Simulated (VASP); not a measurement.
# Al3Ni (Pnma) in VASP: further runs

Runs on Al3Ni. Level: PBEsol. Tasks: relaxation of shape and atoms at fixed volume, single point.

Program: VASP 6.6.1. These are calculated values, not measurements. Logs are shortened: lines on timing, memory, paths and dates and some standing lists are left out, and cuts for length are marked.

## Step 1: The cell of the first run

The structure is orthorhombic, space group Pnma (No. 62). The conventional cell has a = 6.523 Å, b = 7.244 Å, c = 4.714 Å, α = 90.00°, β = 90.00°, γ = 90.00°. Within 3.2 Å of Al (site symmetry m) lie 3 Ni at 2.41 to 2.65 Å and 10 Al at 2.76 to 3.13 Å. Al (site symmetry 1) has 3 Ni at 2.40 to 2.44 Å and 9 Al at 2.69 to 3.13 Å within 3.2 Å. Ni (site symmetry m) has 9 Al at 2.40 to 2.65 Å within 3.2 Å.

## Step 2: Relaxation of shape and atoms at fixed volume, PBEsol (13.92 Å³/atom)

INCAR

```
  PREC = Accurate
  ENCUT = 600
  EDIFF = 1E-6
  ISMEAR = 0
  SIGMA = 0.1
  LREAL = Auto
  LASPH = True
  NELM = 80
  ALGO = Fast
  ISIF = 4
  LWAVE = False
  LCHARG = False
  GGA = PS
  IBRION = 2
  NSW = 50
  EDIFFG = -0.01
  KPAR = 4
```

KPOINTS

```
Automatic mesh
0
Gamma
  6 6 8
```

POSCAR

```
Al3Ni
1.0
    6.5225814272      0.0000000000      0.0000000000
    0.0000000000      7.2437207975      0.0000000000
    0.0000000000      0.0000000000      4.7144641907
Al Ni
12 4
Direct
    0.0099261621      0.2500000000      0.9149223052
    0.1711742343      0.4437332107      0.3661497430
    0.1711742343      0.0562667893      0.3661497430
    0.3288257657      0.5562667893      0.8661497430
    0.6711742343      0.4437332107      0.1338502570
    0.8288257657      0.9437332107      0.6338502570
    0.6711742343      0.0562667893      0.1338502570
    0.8288257657      0.5562667893      0.6338502570
    0.3288257657      0.9437332107      0.8661497430
    0.5099261621      0.2500000000      0.5850776948
    0.9900738379      0.7500000000      0.0850776948
    0.4900738379      0.7500000000      0.4149223052
    0.8707612757      0.2500000000      0.4424069748
    0.3707612757      0.2500000000      0.0575930252
    0.1292387243      0.7500000000      0.5575930252
    0.6292387243      0.7500000000      0.9424069748
```

Potentials or basis: VASP PAW PBE potentials, release 64 (Al, Ni).

The run is started by

```console
> cat potpaw_PBE.64/Al/POTCAR potpaw_PBE.64/Ni/POTCAR > POTCAR
> mpirun -np 4 vasp_std > vasp.out
```

OUTCAR:

```text
PREC = Accurate
   ENCUT = 600
   EDIFF = 1E-6
   ISMEAR = 0
   LREAL = Auto
   LASPH = True
   NELM = 80
   ISIF = 4
   GGA = PS
   IBRION = 2
   NSW = 50
   EDIFFG = -0.01

 ion  position               nearest neighbor table
   1  0.010  0.250  0.915-  13 2.41  14 2.45  13 2.65   2 2.76   3 2.76   5 2.81   7 2.81   6 2.84
                             8 2.84   4 3.05   9 3.05   2 3.13   3 3.13
   2  0.171  0.444  0.366-  14 2.40  15 2.41  13 2.44   8 2.69   4 2.70   4 2.70   1 2.76   3 2.81
                            10 2.81  11 2.84  12 3.05   1 3.13
   3  0.171  0.056  0.366-  14 2.40  15 2.41  13 2.44   6 2.69   9 2.70   9 2.70   1 2.76   2 2.81
                            10 2.81  11 2.84  12 3.05   1 3.13
   4  0.329  0.556  0.866-  15 2.40  14 2.41  16 2.44   5 2.69   2 2.70   2 2.70  12 2.76   9 2.81
                            11 2.81  10 2.84   1 3.05  12 3.13
   5  0.671  0.444  0.134-  13 2.40  16 2.41  14 2.44   4 2.69   8 2.70   8 2.70  10 2.76   7 2.81
                             1 2.81  12 2.84  11 3.05  10 3.13
   6  0.829  0.944  0.634-  16 2.40  13 2.41  15 2.44   3 2.69   7 2.70   7 2.70  11 2.76   8 2.81
                            12 2.81   1 2.84  10 3.05  11 3.13
   7  0.671  0.056  0.134-  13 2.40  16 2.41  14 2.44   9 2.69   6 2.70   6 2.70  10 2.76   5 2.81
                             1 2.81  12 2.84  11 3.05  10 3.13
   8  0.829  0.556  0.634-  16 2.40  13 2.41  15 2.44   2 2.69   5 2.70   5 2.70  11 2.76   6 2.81
                            12 2.81   1 2.84  10 3.05  11 3.13
   9  0.329  0.944  0.866-  15 2.40  14 2.41  16 2.44   7 2.69   3 2.70   3 2.70  12 2.76   4 2.81
                            11 2.81  10 2.84   1 3.05  12 3.13
  10  0.510  0.250  0.585-  14 2.41  13 2.45  14 2.65   7 2.76   5 2.76   3 2.81   2 2.81   9 2.84
                             4 2.84   6 3.05   8 3.05   7 3.13   5 3.13
  11  0.990  0.750  0.085-  15 2.41  16 2.45  15 2.65   8 2.76   6 2.76   9 2.81   4 2.81   3 2.84
                             2 2.84   7 3.05   5 3.05   8 3.13   6 3.13
  12  0.490  0.750  0.415-  16 2.41  15 2.45  16 2.65   4 2.76   9 2.76   8 2.81   6 2.81   5 2.84
                             7 2.84   2 3.05   3 3.05   4 3.13   9 3.13
  13  0.871  0.250  0.442-   5 2.40   7 2.40   1 2.41   6 2.41   8 2.41   2 2.44   3 2.44  10 2.45
                             1 2.65
  14  0.371  0.250  0.058-   2 2.40   3 2.40  10 2.41   9 2.41   4 2.41   5 2.44   7 2.44   1 2.45
                            10 2.65
  15  0.129  0.750  0.558-   4 2.40   9 2.40  11 2.41   3 2.41   2 2.41   6 2.44   8 2.44  12 2.45
                            11 2.65
  16  0.629  0.750  0.942-   6 2.40   8 2.40  12 2.41   5 2.41   7 2.41   9 2.44   4 2.44  11 2.45
                            12 2.65

  LATTYP: Found a simple orthorhombic cell.
 ALAT       =     4.7144641907
 B/A-ratio  =     1.3835255001
 C/A-ratio  =     1.5364886665

  Lattice vectors:

 A1 = (   0.0000000000,   0.0000000000,   4.7144641907)
 A2 = (   6.5225814272,   0.0000000000,   0.0000000000)
 A3 = (   0.0000000000,   7.2437207975,   0.0000000000)

Analysis of symmetry for initial positions (statically):
=====================================================================
 Subroutine PRICEL returns:
 Original cell was already a primitive cell.

 Routine SETGRP: Setting up the symmetry group for a
 simple orthorhombic supercell.

 Subroutine GETGRP returns: Found  8 space group operations
 (whereof  2 operations were pure point group operations)
 out of a pool of  8 trial point group operations.

The static configuration has the point symmetry S_2 .
 The point group associated with its full space group is D_2h.

Analysis of symmetry for dynamics (positions and initial velocities):
=====================================================================
 Subroutine PRICEL returns:
 Original cell was already a primitive cell.

 Routine SETGRP: Setting up the symmetry group for a
 simple orthorhombic supercell.

 Subroutine GETGRP returns: Found  8 space group operations
 (whereof  2 operations were pure point group operations)
 out of a pool of  8 trial point group operations.

The dynamic configuration has the point symmetry S_2 .
 The point group associated with its full space group is D_2h.

 Subroutine INISYM returns: Found  8 space group operations
 (whereof  2 operations are pure point group operations),
 and found     1 'primitive' translations

----------------------------------------------------------------------------------------

                                     Primitive cell

  volume of cell :     222.7479

[... 58 lines left out ...]
     0.000000000  0.000000000  0.026514148     0.000000000  0.000000000  0.125000000

  Length of vectors
     0.025552255  0.023008433  0.026514148

  Shift w.r.t. Gamma in fractional coordinates (k-lattice)
     0.000000000  0.000000000  0.000000000

 Subroutine IBZKPT returns following result:
 ===========================================

 Found     80 irreducible k-points:

 Following reciprocal coordinates:
            Coordinates               Weight
  0.000000  0.000000  0.000000      1.000000
  0.166667  0.000000  0.000000      2.000000
  0.333333  0.000000  0.000000      2.000000
  0.500000  0.000000  0.000000      1.000000
  0.000000  0.166667  0.000000      2.000000
  0.166667  0.166667  0.000000      4.000000
[... 16 lines left out ...]
  0.333333  0.166667  0.125000      8.000000
  0.500000  0.166667  0.125000      4.000000
 [... further k-points ...]
   k-points           NKPTS =     80   k-points in BZ     NKDIM =     80   number of bands    NBANDS=     47
   number of dos      NEDOS =    301   number of ions     NIONS =     16
   total plane-waves  NPLWV = 129600
   dimension x,y,z NGX =    54 NGY =   60 NGZ =   40
   dimension x,y,z NGXF=   108 NGYF=  120 NGZF=   80
   ions per type =              12   4
   NGX,Y,Z   is equivalent  to a cutoff of  13.76, 13.77, 14.11 a.u.
   NGXF,Y,Z  is equivalent  to a cutoff of  27.53, 27.54, 28.21 a.u.
 SYSTEM =  unknown system
   PREC   = accura    normal or accurate (medium, high low for compatibility)
   ISTART =      0    job   : 0-new  1-cont  2-samecut
   ICHARG =      2    charge: 1-file 2-atom 10-const
   ISPIN  =      1    spin polarized calculation?
   LNONCOLLINEAR =      F non collinear calculations
   LSORBIT =      F    spin-orbit coupling
   LASPH  =      T    aspherical Exc in radial PAW
   ENCUT  =  600.0 eV  44.10 Ry    6.64 a.u.  13.03 14.47  9.42*2*pi/ulx,y,z
   NELM   =     80;   NELMIN=  2; NELMDL= -5     # of ELM steps
   EDIFF  = 0.1E-05   stopping-criterion for ELM
   LREAL  =      T    real-space projection
   EDIFFG = -.1E-01   stopping-criterion for IOM
   NSW    =     50    number of steps for IOM
   IBRION =      2    ionic relax: 0-MD 1-quasi-New 2-CG
   NFREE  =      1    steps in history (QN), initial steepest desc. (CG)
   ISIF   =      4    stress and relaxation
   ISYM   =      2    0-nonsym 1-usesym 2-fastsym
   POTIM  = 0.5000    time-step for ionic-motion
   TEBEG  =    0.0;   TEEND  =   0.0 temperature during run
   PSTRESS=    0.0 pullay stress
   NELECT =      76.0000    total number of electrons
   NUPDOWN=      -1.0000    fix difference up-down
   EMIN   =  10.00;   EMAX   =-10.00  energy-range for DOS
   EFERMI =   0.00;   METHOD = LEGACY
   ISMEAR =     0;   SIGMA  =   0.10  broadening in eV -4-tet -1-fermi 0-gaus
   EFERMI_NEDOS =   21; number of points for ismear=-14 and -15
   IALGO  =     68    algorithm
   IMIX   =      4    mixing-type and parameters
     AMIX     =   0.40;   BMIX     =  1.00
     AMIX_MAG =   1.60;   BMIX_MAG =  1.00
  volume/ion in A,a.u.               =      13.92        93.95
  Fermi-wavevector in a.u.,A,eV,Ry     =   1.143953  2.161758 17.804971  1.308628
  Thomas-Fermi vector in A             =   2.280647
   LORBIT       =      0    0 simple, 1 ext, 2 COOP (PROOUT), +10 PAW based schemes
   GGA     = PS    functional components
   LHFCALC =     F    Hartree Fock is set to
   AEXX    =    0.0000 exact exchange contribution
   IVDW    =     0    specifies the selected vdW correction
   LEPSILON=     F    determine dielectric tensor
   LRPA    =     F    only Hartree local field effects (RPA)
 conjugate gradient relaxation of ions
 non-spin polarized calculation
 RMM-DIIS sequential band-by-band and
 Gauss-broadening in eV      SIGMA  =   0.10
  energy-cutoff  :      600.00
  volume of cell :      222.75
 maximum number of plane-waves:      7476
 NGX is ok and might be reduce to    54

--------------------------------------- Ionic step        1  -------------------------------------------

 number of electron      76.0000031 magnetization

 Free energy of the ion-electron system (eV)
  ---------------------------------------------------
  ext. energy  EPLUGINS =         0.00000000
  ---------------------------------------------------
  free energy    TOTEN  =       -80.24591384 eV

  energy without entropy =      -80.22678501  energy(sigma->0) =      -80.23634942

------------------------ aborting loop because EDIFF is reached ----------------------------------------

  FORCE on cell =-STRESS in cart. coord.  units (eV):
  Direction    XX          YY          ZZ          XY          YZ          ZX
  --------------------------------------------------------------------------------------
  -------------------------------------------------------------------------------------
  Total        5.4871057      5.7035464      5.5046786      0.0000000      0.0000000     -0.0000000
  in kB       39.4675674     41.0243781     39.5939652      0.0000000      0.0000000     -0.0000000
  external PRESSURE =      40.0286369 kB  Pullay stress =       0.0000000 kB
[... 137 lines left out ...]
--------------------------------------- Ionic step        4  -------------------------------------------

 number of electron      76.0000030 magnetization

 Free energy of the ion-electron system (eV)
  ---------------------------------------------------
  ext. energy  EPLUGINS =         0.00000000
  ---------------------------------------------------
  free energy    TOTEN  =       -80.24662157 eV

  energy without entropy =      -80.22732275  energy(sigma->0) =      -80.23697216

 E-fermi :   8.9637     XC(G=0): -11.1161

 val. band max:        8.9379235719   @ k =   0.5000   0.0000   0.1250
 cond. band min:       8.9736232258   @ k =   0.1667   0.1667   0.1250
 fundamental gap:      0.0356996539
 Fermi energy:         8.9636613164

 k-point     1 :       0.0000    0.0000    0.0000
  band No.  band energies     occupation
      1      -2.2716      2.00000
      2       0.4630      2.00000
      3       0.5494      2.00000
      4       1.0640      2.00000
      5       1.2105      2.00000
      6       3.3708      2.00000
[... 1189 lines left out ...]
     46      11.2296      0.00000
     47      11.5740      0.00000

 [... further k-points ...]

------------------------ aborting loop because EDIFF is reached ----------------------------------------

  FORCE on cell =-STRESS in cart. coord.  units (eV):
  Direction    XX          YY          ZZ          XY          YZ          ZX
  --------------------------------------------------------------------------------------
  -------------------------------------------------------------------------------------
  Total        5.5976466      5.4818889      5.5838716      0.0000000      0.0000000     -0.0000000
  in kB       40.2626639     39.4300439     40.1635833      0.0000000      0.0000000     -0.0000000
  external PRESSURE =      39.9520970 kB  Pullay stress =       0.0000000 kB
[... 31 lines left out ...]
  FREE ENERGIE OF THE ION-ELECTRON SYSTEM (eV)
  ---------------------------------------------------
  free  energy   TOTEN  =       -80.2466215659 eV

  energy  without entropy=      -80.2273227473  energy(sigma->0) =      -80.23697216

 reached required accuracy - stopping structural energy minimisation
```

Run time: 24 min. Hardware: 4 MPI ranks of Oxide Virtual Turin-like, shared host; peak memory 0.75 GiB.

Results:

```
Free energy                  : -80.2466 eV
Energy gained by relaxing    : 0.0 meV/atom
Ionic steps                  : 4
Pressure after relaxing      : 4.0 GPa
Largest force after relaxing : 0.009 eV/Å
Band gap on the k mesh       : zero (bands 38 and 39 overlap by 1.92 eV)
```

Forces on the atoms (eV/Å):
```
Al   0.009  0.000  0.000
Al   0.000 -0.003  0.007
Al   0.000  0.003  0.007
Al   0.000  0.003  0.007
Al   0.000 -0.003 -0.007
Al   0.000 -0.003 -0.007
Al   0.000  0.003 -0.007
Al   0.000  0.003 -0.007
Al   0.000 -0.003  0.007
Al   0.009  0.000  0.000
Al  -0.009  0.000  0.000
Al  -0.009  0.000  0.000
Ni   0.004  0.000 -0.005
Ni   0.004  0.000  0.005
Ni  -0.004  0.000  0.005
Ni  -0.004  0.000 -0.005
```

Stress tensor (GPa, compression positive):
```
4.03 0.00 0.00
0.00 3.94 0.00
0.00 0.00 4.02
```

The path:
| step | energy change (eV) | largest force (eV/Å) | pressure (GPa) | volume (Å³) |
| --- | --- | --- | --- | --- |
| 1 | 0.0000 | 0.0276 | 4.00 | 222.75 |
| 2 | -0.0003 | 0.0188 | 4.04 | 222.75 |
| 3 | -0.0005 | 0.0155 | 4.04 | 222.75 |
| 4 | -0.0007 | 0.0095 | 4.00 | 222.75 |

Final structure:
```
CELL_PARAMETERS angstrom
6.51774 0.00000 0.00000
0.00000 7.24994 0.00000
0.00000 0.00000 4.71391
ATOMIC_POSITIONS crystal
Al 0.01009 0.25000 0.91459
Al 0.17172 0.44383 0.36666
Al 0.17172 0.05617 0.36666
Al 0.32828 0.55617 0.86666
Al 0.67172 0.44383 0.13334
Al 0.82828 0.94383 0.63334
Al 0.67172 0.05617 0.13334
Al 0.82828 0.55617 0.63334
Al 0.32828 0.94383 0.86666
Al 0.51009 0.25000 0.58541
Al 0.98991 0.75000 0.08541
Al 0.48991 0.75000 0.41459
Ni 0.87101 0.25000 0.44225
Ni 0.37101 0.25000 0.05775
Ni 0.12899 0.75000 0.55775
Ni 0.62899 0.75000 0.94225
```

Levels at points of the mesh, in eV from the Fermi level:
```
           k point  band 35  band 36  band 37  band 38  band 39  band 40  band 41  band 42
(0.00, 0.00, 0.00)    -0.78    -0.68    -0.54    -0.47    -0.35     0.50     1.73     1.75
(0.50, 0.00, 0.00)    -0.71    -0.71    -0.49    -0.49    -0.11    -0.11     0.69     0.69
(0.00, 0.50, 0.00)    -0.62    -0.62    -0.59    -0.59     0.54     0.54     0.66     0.66
(0.50, 0.50, 0.00)    -1.39    -1.39    -0.90    -0.90    -0.90    -0.90     2.41     2.41
(0.00, 0.00, 0.50)    -1.47    -1.47    -1.04    -1.04     1.47     1.47     2.74     2.74
(0.50, 0.00, 0.50)    -0.30    -0.30     1.02     1.02     1.09     1.09     1.42     1.42
(0.00, 0.50, 0.50)    -1.44    -1.44     0.17     0.17     0.62     0.62     1.21     1.21
(0.50, 0.50, 0.50)    -1.36    -1.36    -0.53    -0.53    -0.53    -0.53     0.95     0.95
```

Caveat: the PAW data sets were made with another functional, which shifts forces and pressure a little.

## Step 3: Single point, PBEsol

This run uses another cell than the first one, of 14.35 Å³/atom.

INCAR

```
SYSTEM = Al3Ni
ALGO = Fast
EDIFF = 1E-7
ENCUT = 520
GGA = PS
ISIF = 2
ISMEAR = 0
LASPH = .TRUE.
LCHARG = .FALSE.
LREAL = Auto
LWAVE = .FALSE.
NBANDS = 52
NELM = 60
PREC = Accurate
SIGMA = 0.1
```

KPOINTS

```
k-points
0
G
  6 6 8
  0 0 0
```

POSCAR: that of step 2 with these lines changed.

```diff
@@ -2,5 +2,5 @@
 1.0
-    6.5225814272      0.0000000000      0.0000000000
-    0.0000000000      7.2437207975      0.0000000000
-    0.0000000000      0.0000000000      4.7144641907
+    6.5891429777      0.0000000000      0.0000000000
+    0.0000000000      7.3176414213      0.0000000000
+    0.0000000000      0.0000000000      4.7625742910
 Al Ni
```

Potentials or basis: VASP PAW PBE potentials, release 64 (Al, Ni).

The run is started by

```console
> cat potpaw_PBE.64/Al/POTCAR potpaw_PBE.64/Ni/POTCAR > POTCAR
> mpirun -np 1 vasp_std > vasp.out
```

It took 44 min on 1 thread of Oxide Virtual Turin-like, shared host; peak memory 0.65 GiB.

It converged, with:

| Property | Result |
| --- | --- |
| Free energy | -80.3316 eV |
| Pressure | 0.1 GPa |
| Largest force | 0.012 eV/Å |
| Band gap on the k mesh | zero (bands 38 and 39 overlap by 1.86 eV) |

Forces in eV/Å, atoms in the order of the input:
```
Al  -0.005  0.000 -0.011
Al   0.005  0.003  0.000
Al   0.005 -0.003  0.000
Al  -0.005 -0.003  0.000
Al   0.005  0.003  0.000
Al  -0.005  0.003  0.000
Al   0.005 -0.003  0.000
Al  -0.005 -0.003  0.000
Al  -0.005  0.003  0.000
Al  -0.005  0.000  0.011
Al   0.005  0.000  0.011
Al   0.005  0.000 -0.011
Ni   0.001  0.000 -0.004
Ni   0.001  0.000  0.004
Ni  -0.001  0.000  0.004
Ni  -0.001  0.000 -0.004
```

Stress tensor (GPa, compression positive):
```
0.01 0.00 0.00
0.00 0.08 0.00
0.00 0.00 0.14
```

Levels at points of the mesh, in eV from the Fermi level:
```csv
k point,band 35,band 36,band 37,band 38,band 39,band 40,band 41,band 42
"(0.00, 0.00, 0.00)",-0.75,-0.68,-0.54,-0.45,-0.33,0.45,1.70,1.73
"(0.50, 0.00, 0.00)",-0.70,-0.70,-0.46,-0.46,-0.11,-0.11,0.64,0.64
"(0.00, 0.50, 0.00)",-0.63,-0.63,-0.57,-0.57,0.52,0.52,0.63,0.63
"(0.50, 0.50, 0.00)",-1.35,-1.35,-0.89,-0.89,-0.89,-0.89,2.37,2.37
"(0.00, 0.00, 0.50)",-1.44,-1.44,-1.02,-1.02,1.45,1.45,2.68,2.68
"(0.50, 0.00, 0.50)",-0.30,-0.30,0.98,0.98,1.07,1.07,1.39,1.39
"(0.00, 0.50, 0.50)",-1.39,-1.39,0.16,0.16,0.60,0.60,1.20,1.20
"(0.50, 0.50, 0.50)",-1.33,-1.33,-0.52,-0.52,-0.52,-0.52,0.89,0.89
```

Caveat: the PAW data sets were made with another functional, which shifts forces and pressure a little. Spin polarisation is off, so any magnetic state and its effect on volume and gap are missing.

[end of part 1 of 2]

The gap in the log of VASP goes by the Fermi energy; the results here count the filled bands.